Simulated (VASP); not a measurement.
## PbSe: relaxation of shape and atoms at fixed volume with PBEsol

The system is PbSe.

```xyz
4
Lattice="5.2091 0.0000 0.0000 0.0000 5.2091 0.0000 0.0000 0.0000 3.9680" Properties=species:S:1:pos:R:3 pbc="T T T"
Pb    2.6045    0.0000    1.3751
Pb    0.0000    2.6045    2.5929
Se    0.0000    0.0000    0.0000
Se    2.6045    2.6045    0.0000
```

| Quantity | Value |
| --- | --- |
| Program | VASP 6.6.1 |
| Task | relaxation of shape and atoms at fixed volume |
| Functional | PBEsol |
| Potentials or basis | VASP PAW PBE potentials, release 64 (Pb_d, Se) |
| Cutoff | 600 eV |
| k mesh | 6 × 6 × 8 |
| Occupations | gaussian, width 0.05 eV |
| Spin | no spin polarisation |
| Dipole correction | no |
| Further INCAR settings | ALGO = Normal; EDIFF = 1e-06; IBRION = 2; EDIFFG = -0.01; NSW = 60; ISIF = 4 |

```
Energy gained by relaxing    : 1.1 meV/atom
Ionic steps                  : 7
Pressure after relaxing      : 0.6 GPa
Largest force after relaxing : 0.010 eV/Å
Band gap on the k mesh       : 0.10 eV (least direct gap 0.53 eV)
```

Forces in eV/Å, atoms in the order of the input:
```
Pb   0.000  0.000 -0.010
Pb   0.000  0.000  0.010
Se   0.000  0.000  0.000
Se   0.000  0.000  0.000
```

Step by step:
| step | energy change (eV) | largest force (eV/Å) | pressure (GPa) | volume (Å³) |
| --- | --- | --- | --- | --- |
| 1 | 0.0000 | 0.0957 | 1.18 | 107.67 |
| 2 | -0.0012 | 0.0844 | 1.09 | 107.67 |
| 3 | -0.0034 | 0.0530 | 0.84 | 107.67 |
| 4 | -0.0019 | 0.0002 | 0.37 | 107.67 |
| 5 | -0.0037 | 0.0373 | 0.71 | 107.67 |
| 6 | -0.0043 | 0.0165 | 0.66 | 107.67 |
| 7 | -0.0044 | 0.0098 | 0.59 | 107.67 |

Final structure:
```
Pb Se
1.0
     5.22611    0.00000    0.00000
     0.00000    5.22611    0.00000
     0.00000    0.00000    3.94222
Pb Se
2 2
Cartesian
  2.6131 0.0000 1.4089
  0.0000 2.6131 2.5333
  0.0000 0.0000 0.0000
  2.6131 2.6131 0.0000
```

Levels at points of the mesh, in eV from the valence-band top:
| k point | band 17 | band 18 | band 19 | band 20 | band 21 | band 22 | band 23 | band 24 |
| --- | --- | --- | --- | --- | --- | --- | --- | --- |
| (0.00, 0.00, 0.00) | -1.51 | -1.51 | -1.32 | -0.18 | 2.54 | 4.63 | 4.63 | 4.91 |
| (0.50, 0.00, 0.00) | -1.19 | -1.19 | -0.36 | -0.36 | 1.89 | 1.89 | 4.79 | 4.79 |
| (0.50, 0.50, 0.00) | -0.40 | -0.40 | -0.17 | -0.17 | 0.54 | 0.54 | 3.42 | 3.42 |
| (0.00, 0.00, 0.50) | -2.07 | -1.40 | -1.15 | -1.15 | 0.52 | 0.59 | 0.59 | 0.80 |
| (0.50, 0.00, 0.50) | -2.23 | -2.23 | -1.68 | -1.68 | 1.77 | 1.77 | 2.83 | 2.83 |
| (0.50, 0.50, 0.50) | -3.91 | -3.91 | 0.00 | 0.00 | 4.38 | 4.38 | 4.48 | 4.48 |

Wall time 9.1 min on 1 thread of Intel(R) Xeon(R) Platinum 8375C CPU @ 2.90GHz (Ice Lake), with other jobs on the host, peak memory 0.33 GiB.

Caveat: the PAW data sets were made with another functional, which shifts forces and pressure a little; spin-orbit coupling is left out, which moves the levels of the heavy elements. A k mesh can miss the band edges.
